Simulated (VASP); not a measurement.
Here is a VASP 6.6.1 calculation.

INCAR

```
SYSTEM = TaSi6
PREC = Accurate
ENCUT = 600
EDIFF = 1E-7
ISMEAR = 0
SIGMA = 0.1
LREAL = .FALSE.
LASPH = .TRUE.
NELM = 60
ALGO = Normal
ISIF = 3
LWAVE = .FALSE.
LCHARG = .FALSE.
GGA = PE
IBRION = 2
NSW = 90
EDIFFG = -0.04
```

The input KPOINTS:

```
Automatic mesh
0
G
  4 4 4
  0 0 0
```

POSCAR

```
TaSi6
1.0
    4.3392997773      0.0000000000      0.0000000000
    1.8829942136      4.3409819948      0.0000000000
    0.4108509043      1.1653565721      5.6121878965
Ta Si
1 6
Direct
    0.0000000000      0.0000000000      0.0000000000
    0.2894129205      0.4376332006      0.8691695977
    0.5489916039      0.9199568322      0.7170223963
    0.7928990622      0.3888871898      0.5911368638
    0.2071009378      0.6111128102      0.4088631362
    0.4510083961      0.0800431678      0.2829776037
    0.7105870795      0.5623667994      0.1308304023
```

Potentials or basis: VASP PAW PBE potentials, release 64 (Ta_pv, Si).

Run with:

```sh
$ cat potpaw_PBE.64/Ta_pv/POTCAR potpaw_PBE.64/Si/POTCAR > POTCAR
$ mpirun -np 1 vasp_std > vasp.out
```

(1) Estimate the relaxed volume.

(2) Estimate the band gap on the k mesh.

(3) Estimate the relaxed cell.

Results:

(1) 16.09 Å³/atom.

(2) zero (an odd number of electrons rules out a gap without spin polarisation).

(3) a = 4.666 Å, b = 4.664 Å, c = 5.465 Å, α = 79.73°, β = 80.63°, γ = 75.86°.

Caveat: the k points lie up to 0.35 Å⁻¹ apart in the final cell, too coarse for converged energies and pressures of a metal; spin-orbit coupling is left out, which moves the levels of the heavy elements; an odd number of electrons without spin polarisation forces a metal; a magnetic or distorted state may lie lower.

The PBE cell relaxation behind this (7 atoms in its input) took 34 min of wall time on one MPI rank of Intel Xeon Platinum 8488C (Sapphire Rapids). The host was shared with other jobs.
